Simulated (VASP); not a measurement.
# BaTe in VASP: further runs

BaTe is run at these levels: PBEsol; tasks: single point.

Everything below comes from runs of VASP 6.6.1. Logs are shortened: lines on timing, memory, paths and dates and some standing lists are left out, and cuts for length are marked.

## 1. The cell of the first run

The structure is cubic, space group Fm-3m (No. 225). The conventional cell has a = 6.943 Å, b = 6.943 Å, c = 6.943 Å, α = 90.00°, β = 90.00°, γ = 90.00°. Within 4.6 Å of Ba (site symmetry m-3m) lie 6 Te at 3.47 Å. Te (site symmetry m-3m) has 6 Ba at 3.47 Å within 4.6 Å.

## 2. Single point, PBEsol

The input, INCAR:

```
PREC = Accurate ; ENCUT = 520
EDIFF = 1E-6 ; ISMEAR = -1
SIGMA = 0.1 ; LREAL = False
LASPH = True ; NELM = 100
ALGO = Normal ; ISIF = 2
LWAVE = False ; LCHARG = True
GGA = PS ; LELF = True
LVHAR = True ; NBANDS = 15
```

The input, KPOINTS:

```
Automatic mesh
0
Gamma
  10 10 10
```

The input, POSCAR:

```
BaTe
1.0
    3.4713714745      3.4713714745      0.0000000000
   -3.4713714745      3.4713714745      0.0000000000
    0.0000000000      3.4713714745      3.4713714745
Ba Te
1 1
Direct
    0.0000000000      0.0000000000      0.0000000000
    0.5000000000      0.5000000000      0.0000000000
```

Potentials or basis: VASP PAW PBE potentials, release 64 (Ba_sv, Te).

Run with:

```bash
> cat potpaw_PBE.64/Ba_sv/POTCAR potpaw_PBE.64/Te/POTCAR > POTCAR
> mpirun -np 1 vasp_std > vasp.out
```

OUTCAR:

```text
PREC = Accurate
   ENCUT = 520
   EDIFF = 1E-6
   ISMEAR = -1
   LREAL = False
   LASPH = True
   NELM = 100
   ISIF = 2
   GGA = PS

 ion  position               nearest neighbor table
   1  0.000  0.000  0.000-   2 3.47   2 3.47   2 3.47   2 3.47   2 3.47   2 3.47
   2  0.500  0.500  0.000-   1 3.47   1 3.47   1 3.47   1 3.47   1 3.47   1 3.47

  LATTYP: Found a face centered cubic cell.
 ALAT       =     6.9427429490

  Lattice vectors:

 A1 = (   0.0000000000,   3.4713714745,   3.4713714745)
 A2 = (   3.4713714745,   0.0000000000,   3.4713714745)
 A3 = (   3.4713714745,   3.4713714745,   0.0000000000)

Analysis of symmetry for initial positions (statically):
=====================================================================
 Subroutine PRICEL returns:
 Original cell was already a primitive cell.

 Routine SETGRP: Setting up the symmetry group for a
 face centered cubic supercell.

 Subroutine GETGRP returns: Found 48 space group operations
 (whereof 48 operations were pure point group operations)
 out of a pool of 48 trial point group operations.

The static configuration has the point symmetry O_h .

Analysis of symmetry for dynamics (positions and initial velocities):
=====================================================================
 Subroutine PRICEL returns:
 Original cell was already a primitive cell.

 Routine SETGRP: Setting up the symmetry group for a
 face centered cubic supercell.

 Subroutine GETGRP returns: Found 48 space group operations
 (whereof 48 operations were pure point group operations)
 out of a pool of 48 trial point group operations.

The dynamic configuration has the point symmetry O_h .

 Subroutine INISYM returns: Found 48 space group operations
 (whereof 48 operations are pure point group operations),
 and found     1 'primitive' translations

----------------------------------------------------------------------------------------

                                     Primitive cell

  volume of cell :      83.6630

  direct lattice vectors                    reciprocal lattice vectors
     3.471371475  3.471371475  0.000000000     0.144035291  0.144035291 -0.144035291
    -3.471371475  3.471371475  0.000000000    -0.144035291  0.144035291 -0.144035291
     0.000000000  3.471371475  3.471371475     0.000000000  0.000000000  0.288070582

  length of vectors
     4.909260619  4.909260619  4.909260619     0.249476442  0.249476442  0.288070582

  position of ions in fractional coordinates (direct lattice)
     0.000000000  0.000000000  0.000000000
     0.500000000  0.500000000  0.000000000

  ion indices of the primitive-cell ions
   primitive index   ion index
                 1           1
                 2           2

----------------------------------------------------------------------------------------

 KPOINTS: Automatic mesh

Automatic generation of k-mesh.
 Grid dimensions read from file:
 generate k-points for:   10   10   10

 Generating k-lattice:

  Cartesian coordinates                     Fractional coordinates (reciprocal lattice)
     0.014403529  0.014403529 -0.014403529     0.100000000  0.000000000  0.000000000
    -0.014403529  0.014403529 -0.014403529     0.000000000  0.100000000  0.000000000
     0.000000000  0.000000000  0.028807058     0.000000000  0.000000000  0.100000000

  Length of vectors
     0.024947644  0.024947644  0.028807058

  Shift w.r.t. Gamma in fractional coordinates (k-lattice)
     0.000000000  0.000000000  0.000000000

 Subroutine IBZKPT returns following result:
 ===========================================

 Found     47 irreducible k-points:

 Following reciprocal coordinates:
            Coordinates               Weight
  0.000000  0.000000  0.000000      1.000000
  0.100000  0.000000  0.000000      8.000000
  0.200000  0.000000  0.000000      8.000000
  0.300000  0.000000  0.000000      8.000000
  0.400000  0.000000  0.000000      8.000000
  0.500000  0.000000  0.000000      4.000000
[... 16 lines left out ...]
  0.300000  0.300000  0.000000     12.000000
  0.400000  0.300000  0.000000     24.000000
 [... further k-points ...]
   k-points           NKPTS =     47   k-points in BZ     NKDIM =     47   number of bands    NBANDS=     15
   number of dos      NEDOS =    301   number of ions     NIONS =      2
   total plane-waves  NPLWV =  64000
   dimension x,y,z NGX =    40 NGY =   40 NGZ =   40
   dimension x,y,z NGXF=    80 NGYF=   80 NGZF=   80
   ions per type =               1   1
   NGX,Y,Z   is equivalent  to a cutoff of  13.55, 13.55, 13.55 a.u.
   NGXF,Y,Z  is equivalent  to a cutoff of  27.09, 27.09, 27.09 a.u.
 SYSTEM =  unknown system
   PREC   = accura    normal or accurate (medium, high low for compatibility)
   ISTART =      0    job   : 0-new  1-cont  2-samecut
   ICHARG =      2    charge: 1-file 2-atom 10-const
   ISPIN  =      1    spin polarized calculation?
   LNONCOLLINEAR =      F non collinear calculations
   LSORBIT =      F    spin-orbit coupling
   LASPH  =      T    aspherical Exc in radial PAW
   ENCUT  =  520.0 eV  38.22 Ry    6.18 a.u.   9.13  9.13  9.13*2*pi/ulx,y,z
   NELM   =    100;   NELMIN=  2; NELMDL= -5     # of ELM steps
   EDIFF  = 0.1E-05   stopping-criterion for ELM
   LREAL  =      F    real-space projection
   EDIFFG = 0.1E-04   stopping-criterion for IOM
   NSW    =      0    number of steps for IOM
   IBRION =     -1    ionic relax: 0-MD 1-quasi-New 2-CG
   NFREE  =      0    steps in history (QN), initial steepest desc. (CG)
   ISIF   =      2    stress and relaxation
   ISYM   =      2    0-nonsym 1-usesym 2-fastsym
   POTIM  = 0.5000    time-step for ionic-motion
   TEBEG  =    0.0;   TEEND  =   0.0 temperature during run
   PSTRESS=    0.0 pullay stress
   NELECT =      16.0000    total number of electrons
   NUPDOWN=      -1.0000    fix difference up-down
   EMIN   =  10.00;   EMAX   =-10.00  energy-range for DOS
   EFERMI =   0.00;   METHOD = LEGACY
   ISMEAR =    -1;   SIGMA  =   0.10  broadening in eV -4-tet -1-fermi 0-gaus
   EFERMI_NEDOS =   21; number of points for ismear=-14 and -15
   IALGO  =     38    algorithm
   IMIX   =      4    mixing-type and parameters
     AMIX     =   0.40;   BMIX     =  1.00
     AMIX_MAG =   1.60;   BMIX_MAG =  1.00
  volume/ion in A,a.u.               =      41.83       282.29
  Fermi-wavevector in a.u.,A,eV,Ry     =   0.943200  1.782389 12.104097  0.889626
  Thomas-Fermi vector in A             =   2.070884
   LORBIT       =      0    0 simple, 1 ext, 2 COOP (PROOUT), +10 PAW based schemes
   GGA     = PS    functional components
   LHFCALC =     F    Hartree Fock is set to
   AEXX    =    0.0000 exact exchange contribution
   IVDW    =     0    specifies the selected vdW correction
   LEPSILON=     F    determine dielectric tensor
   LRPA    =     F    only Hartree local field effects (RPA)
 non-spin polarized calculation
  energy-cutoff  :      520.00
  volume of cell :       83.66
 maximum number of plane-waves:      2279
 NGX is ok and might be reduce to    40

 number of electron      16.0000000 magnetization

 Free energy of the ion-electron system (eV)
  ---------------------------------------------------
  ext. energy  EPLUGINS =         0.00000000
  ---------------------------------------------------
  free energy    TOTEN  =        -9.19097403 eV

  energy without entropy =       -9.19092679  energy(sigma->0) =       -9.19095041

 E-fermi :   3.0377     XC(G=0):  -8.5099

 val. band max:        2.3104847568   @ k =   0.0000   0.0000   0.0000
 cond. band min:       3.6844028853   @ k =   0.5000   0.5000   0.0000
 fundamental gap:      1.3739181285
 Fermi energy:         3.0376622672

 k-point     1 :       0.0000    0.0000    0.0000
  band No.  band energies     occupation
      1     -24.6081      2.00000
      2      -9.7527      2.00000
      3      -9.7527      2.00000
      4      -9.7527      2.00000
      5      -7.3250      2.00000
      6       2.3105      1.99861
      7       2.3105      1.99861
      8       2.3105      1.99861
      9       5.1585      0.00000
     10       5.1585      0.00000
     11       5.1585      0.00000
     12       5.1597      0.00000
     13       5.8307      0.00000
     14       5.8307      0.00000
     15       9.1473      0.00000

 k-point     2 :       0.1000    0.0000    0.0000
  band No.  band energies     occupation
      1     -24.6066      2.00000
      2      -9.8104      2.00000
      3      -9.7539      2.00000
      4      -9.7539      2.00000
      5      -7.2384      2.00000
      6       1.9302      1.99997
      7       2.1395      1.99975
      8       2.1395      1.99975
      9       5.1625      0.00000
     10       5.2918      0.00000
     11       5.2918      0.00000
     12       5.6427      0.00000
     13       6.1378      0.00000
     14       6.1378      0.00000
     15       9.4861      0.00000

 k-point     3 :       0.2000    0.0000    0.0000
  band No.  band energies     occupation
      1     -24.6027      2.00000
      2      -9.9473      2.00000
      3      -9.7572      2.00000
      4      -9.7572      2.00000
      5      -7.0231      2.00000
      6       1.2147      2.00000
      7       1.7786      1.99999
      8       1.7786      1.99999
      9       5.2408      0.00000
     10       5.6500      0.00000
     11       5.6500      0.00000
     12       6.6403      0.00000
     13       6.9306      0.00000
     14       6.9306      0.00000
     15      10.3200      0.00000
[... 343 lines left out ...]
 k-point    23 :       0.3000    0.3000    0.0000
  band No.  band energies     occupation
      1     -24.5899      2.00000
      2     -10.0877      2.00000
      3      -9.8982      2.00000
      4      -9.7845      2.00000
      5      -6.7206      2.00000
      6       0.4603      2.00000
      7       1.2334      2.00000
      8       1.3479      2.00000
      9       6.0301      0.00000
     10       6.5452      0.00000
     11       6.8057      0.00000
     12       7.0433      0.00000
     13       8.8700      0.00000
     14       9.3972      0.00000
     15      10.5258      0.00000

 k-point    24 :       0.4000    0.3000    0.0000
  band No.  band energies     occupation
      1     -24.5886      2.00000
      2     -10.0554      2.00000
      3      -9.9091      2.00000
      4      -9.8049      2.00000
      5      -6.8005      2.00000
      6       0.7122      2.00000
      7       1.2378      2.00000
      8       1.3861      2.00000
      9       5.1795      0.00000
     10       6.9877      0.00000
     11       7.3161      0.00000
     12       7.6411      0.00000
     13       8.3963      0.00000
     14       8.6667      0.00000
     15      10.1595      0.00000

 [... further k-points ...]

------------------------ aborting loop because EDIFF is reached ----------------------------------------

  FORCE on cell =-STRESS in cart. coord.  units (eV):
  Direction    XX          YY          ZZ          XY          YZ          ZX
  --------------------------------------------------------------------------------------
  -------------------------------------------------------------------------------------
  Total        0.1906271      0.1906271      0.1906271     -0.0000000      0.0000000     -0.0000000
  in kB        3.6505811      3.6505811      3.6505811     -0.0000000      0.0000000     -0.0000000
  external PRESSURE =       3.6505811 kB  Pullay stress =       0.0000000 kB

 VOLUME and BASIS-vectors are now :
 -----------------------------------------------------------------------------
  energy-cutoff  :      520.00
  volume of cell :       83.66
      direct lattice vectors                 reciprocal lattice vectors
     3.471371475  3.471371475  0.000000000     0.144035291  0.144035291 -0.144035291
    -3.471371475  3.471371475  0.000000000    -0.144035291  0.144035291 -0.144035291
     0.000000000  3.471371475  3.471371475     0.000000000  0.000000000  0.288070582

 POSITION                                       TOTAL-FORCE (eV/Angst)
 -----------------------------------------------------------------------------------
      0.00000      0.00000      0.00000         0.000000      0.000000      0.000000
      0.00000      3.47137      0.00000        -0.000000     -0.000000      0.000000
 -----------------------------------------------------------------------------------
    total drift:                                0.000000     -0.000000     -0.000000

  FREE ENERGIE OF THE ION-ELECTRON SYSTEM (eV)
  ---------------------------------------------------
  free  energy   TOTEN  =        -9.1909740315 eV

  energy  without entropy=       -9.1909267896  energy(sigma->0) =       -9.19095041
```

It took 1.9 min on 1 thread of Oxide Virtual Turin-like, shared host; peak memory 0.23 GiB.

What came out:

| Item | Value |
| --- | --- |
| Free energy | -9.1910 eV |
| Pressure | 0.4 GPa |
| Band gap on the k mesh | 1.37 eV (least direct gap 1.76 eV) |

Levels at points of the mesh, in eV from the valence-band top:
| k point | band 5 | band 6 | band 7 | band 8 | band 9 | band 10 | band 11 | band 12 |
| --- | --- | --- | --- | --- | --- | --- | --- | --- |
| (0.00, 0.00, 0.00) | -9.64 | 0.00 | 0.00 | 0.00 | 2.85 | 2.85 | 2.85 | 2.85 |
| (0.50, 0.00, 0.00) | -8.81 | -2.35 | -1.20 | -1.20 | 4.11 | 4.76 | 4.90 | 4.90 |
| (0.50, 0.50, 0.00) | -9.42 | -1.16 | -0.39 | -0.39 | 1.37 | 4.45 | 4.64 | 5.68 |

Caveat: the PAW data sets were made with another functional, which shifts forces and pressure a little; spin-orbit coupling is left out, which moves the levels of the heavy elements.

## 3. Single point, PBEsol, non-collinear spin, zero start, spin-orbit coupling

The input, INCAR:

```
SYSTEM = BaTe
PREC     = Accurate       ! precision mode
ENCUT    = 520            ! plane-wave cutoff, eV
EDIFF    = 1E-6           ! SCF threshold, eV
ISMEAR   = 0              ! smearing method
SIGMA    = 0.01           ! smearing width, eV
LREAL    = .FALSE.        ! projectors in reciprocal space
LASPH    = .TRUE.         ! aspherical terms in the spheres
NELM     = 150            ! most SCF steps
ALGO     = Normal         ! electronic algorithm
ISIF     = 2              ! what is computed and relaxed
LWAVE    = .FALSE.        ! write WAVECAR
LCHARG   = .FALSE.        ! write CHGCAR
LNONCOLLINEAR= .TRUE.         ! non-collinear magnetism
MAGMOM   = 0 0 0 0 0 0    ! initial moments
LORBIT   = 11             ! projections on sites
LSORBIT  = .TRUE.         ! spin-orbit coupling
GGA_COMPAT= .FALSE.      
LORBMOM  = .TRUE.       
GGA      = PS             ! functional
NBANDS   = 28             ! bands
```

The input, KPOINTS:

```
regular mesh
0
G
  6 6 6
  0 0 0
```

POSCAR is that of step 2.

Potentials or basis: VASP PAW PBE potentials, release 64 (Ba_sv, Te).

Run with:

```bash
> cat potpaw_PBE.64/Ba_sv/POTCAR potpaw_PBE.64/Te/POTCAR > POTCAR
> mpirun -np 1 vasp_ncl > vasp.out
```

Wall time 3 min (1 thread of Oxide Virtual Turin-like, shared host); peak memory 0.47 GiB.

Results (log left out):

* Free energy: -9.4827 eV
* Pressure: 0.4 GPa
* Net moment: 0.00 μB per cell
* Valence electrons inside the program's atomic spheres: Ba 7.89; Te 3.47

Moments on the atoms (μB; x, y, z):
```
Ba  0.00 0.00 0.00
Te  0.00 0.00 0.00
```

Caveat: the PAW data sets were made with another functional, which shifts forces and pressure a little.

## 4. Single point, PBEsol, non-collinear spin, zero start, spin-orbit coupling (film at in-plane strain -0.02)

The input, INCAR:

```
PREC = Accurate ; ENCUT = 520
EDIFF = 1E-6 ; ISMEAR = 0
SIGMA = 0.01 ; LREAL = F
LASPH = T ; NELM = 150
ALGO = Normal ; ISIF = 2
LWAVE = F ; LCHARG = T
MAGMOM = 0 0 0 0 0 0 ; LORBIT = 11
LSORBIT = T ; GGA_COMPAT = F
LORBMOM = T ; GGA = PS
LVHAR = T ; NBANDS = 28
```

The input, KPOINTS:

```
regular mesh
0
Gamma
  6 6 6
```

The input, POSCAR:

```
BaTe
1.0
    3.4019440450      3.4019440450      0.0000000000
   -3.4019440450      3.4019440450      0.0000000000
    0.0000000000      3.4019440450      3.4866051516
Ba Te
1 1
Direct
    0.0000000000      0.0000000000      0.0000000000
    0.5000000000      0.5000000000      0.0000000000
```

Run with:

```bash
> cat potpaw_PBE.64/Ba_sv/POTCAR potpaw_PBE.64/Te/POTCAR > POTCAR
> mpirun -np 1 vasp_ncl > vasp.out
```

It took 3.5 min on 1 thread of Oxide Virtual Turin-like, shared host; peak memory 0.4 GiB.

It converged, with:

| Item | Value |
| --- | --- |
| Free energy | -9.4558 eV |
| Pressure | 1.7 GPa |
| Net moment | 0.00 μB per cell |
| Valence electrons inside the program's atomic spheres | Ba 7.91; Te 3.49 |

Stress tensor (GPa, compression positive):
```
2.41 0.00 0.00
0.00 2.41 0.00
0.00 0.00 0.37
```

Moments on the atoms (μB; x, y, z):
```
Ba  0.00 0.00 0.00
Te  0.00 0.00 0.00
```

Caveat: the cell differs from its parent crystal (film at in-plane strain -0.02); the PAW data sets were made with another functional, which shifts forces and pressure a little.

## 5. Overview

| spin | cell | k mesh | smearing | pressure (GPa) | moment (μB) |
| --- | --- | --- | --- | --- | --- |
| off | a = 4.909 Å, angles 60.0, 60.0, 90.0°, 2 atoms | 10 × 10 × 10 | fermi-dirac 0.1 eV | 0.4 | - |
| non-collinear, zero start, SOC | a = 4.909 Å, angles 60.0, 60.0, 90.0°, 2 atoms | 6 × 6 × 6 | gaussian 0.01 eV | 0.4 | 0.00 |
| non-collinear, zero start, SOC | a = 4.811, b = 4.811, c = 4.871 Å, angles 60.4, 60.4, 90.0°, 2 atoms | 6 × 6 × 6 | gaussian 0.01 eV | 1.7 | 0.00 |

Alike in all rows: task single point; level PBEsol; potentials or basis VASP PAW PBE potentials, release 64 (Ba_sv, Te); cutoff (eV) 520.

Caveats: the PAW data sets were made with another functional, which shifts forces and pressure a little; spin-orbit coupling is left out, which moves the levels of the heavy elements (at least some runs).

Absolute energies hang on the potentials; compare differences alone.
